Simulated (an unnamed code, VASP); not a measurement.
WS2: VASP beside the unnamed code

```
S W
1.0
     0.00000    5.42260    0.00000
    -4.69611   -2.71130    0.00000
     0.00000    0.00000   32.63968
S W
6 3
Direct
  0.83333 0.16667 0.56596
  0.50000 0.50000 0.56605
  0.16667 0.83333 0.56631
  0.83333 0.16667 0.66283
  0.50000 0.50000 0.66279
  0.16667 0.83333 0.66266
  0.16647 0.49905 0.61462
  0.83258 0.83353 0.61462
  0.50095 0.16742 0.61462
```

Alike in both runs: task single point; functional PBEsol; dispersion D4; k mesh 9 × 9 × 1; occupations gaussian, width 0.04 eV; no spin polarisation.

|  | VASP | unnamed code |
| --- | --- | --- |
| version | VASP 6.6.1 | unnamed code |
| potentials or method | VASP PAW PBE potentials, release 64 (S, W_sv) | scalar-relativistic, plane waves, PAW |
| plane-wave cutoff (eV) | 400 | 420 |
| valence electrons in the cell | 78 | 78 |

|  | VASP | unnamed code | unnamed code less VASP |
| --- | --- | --- | --- |
| gap on the k mesh at the Fermi level (eV) | 2.00 | 2.00 | 0.000 |
| least direct gap on the mesh (eV) | 2.03 | 2.02 | -0.004 |
| rms of the force components (eV/Å) | 0.103 | 0.108 | +0.0054 |

VASP's potentials were made for PBE, not for PBEsol, and the unnamed code warns of the same on its side.

Neither program's run includes spin-orbit coupling.

How long it took:

- unnamed code: 6 s of wall time on 8 threads of an Intel Xeon 6975P-C (Granite Rapids), started by `dft run input.yaml --threads 8 --pin off --max-ram 24576MiB --backend cpu --events-out ev --progress --plain --runs-dir out`.

Each run was timed once on a host shared with other jobs, which can slow it. A time includes anything else that the run computed. The unnamed code was a development build.
